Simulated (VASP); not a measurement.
Here is a VASP 6.6.1 calculation.

File POSCAR:

```
Pb
1.0
    0.0000000000      2.5060008138      2.5060008138
    2.5060008138      0.0000000000      2.5060008138
    2.5060008138      2.5060008138      0.0000000000
Pb
1
Direct
    0.0000000000      0.0000000000      0.0000000000
```

The input INCAR.step1:

```
SYSTEM = Pb
PREC = Accurate
ENCUT = 550
ISMEAR = -1
SIGMA = 0.05
LREAL = .False.
LASPH = .True.
NELM = 120
NBANDS = 13
GGA = PE
ALGO = Normal
EDIFF = 1E-5
LWAVE = .True.
LCHARG = .False.
GGA_COMPAT = .False.
```

INCAR.step2

```
SYSTEM = Pb
PREC = Accurate
ENCUT = 550
EDIFF = 1E-6
ISMEAR = -1
SIGMA = 0.05
LREAL = .False.
LASPH = .True.
NELM = 120
ALGO = Normal
ISIF = 2
LWAVE = .False.
LCHARG = .False.
METAGGA = R2SCAN
LMIXTAU = .True.
NBANDS = 13
ISTART = 1
GGA_COMPAT = .False.
```

KPOINTS

```
Automatic mesh
0
Gamma
  7 7 7
  0 0 0
```

Potentials or basis: VASP PAW PBE potentials, release 64 (Pb_d).

The run is started by

```bash
$ cat potpaw_PBE.64/Pb_d/POTCAR > POTCAR
$ cp INCAR.step1 INCAR
$ mpirun -np 1 vasp_std > vasp.out
$ cp INCAR.step2 INCAR
$ mpirun -np 1 vasp_std > vasp.out
```

What does it give for the pressure?

0.0 GPa.

Estimate the band gap on the k mesh.

zero (bands 7 and 8 overlap by 8.84 eV).

Caveat: the PAW data sets were made with another functional, which shifts forces and pressure a little; spin-orbit coupling is left out, which moves the levels of the heavy elements.

Time and hardware: the r2SCAN single point behind this took 49 s of wall time on one MPI rank of Intel Xeon 8481C. The host was shared with other jobs, which can slow a run.
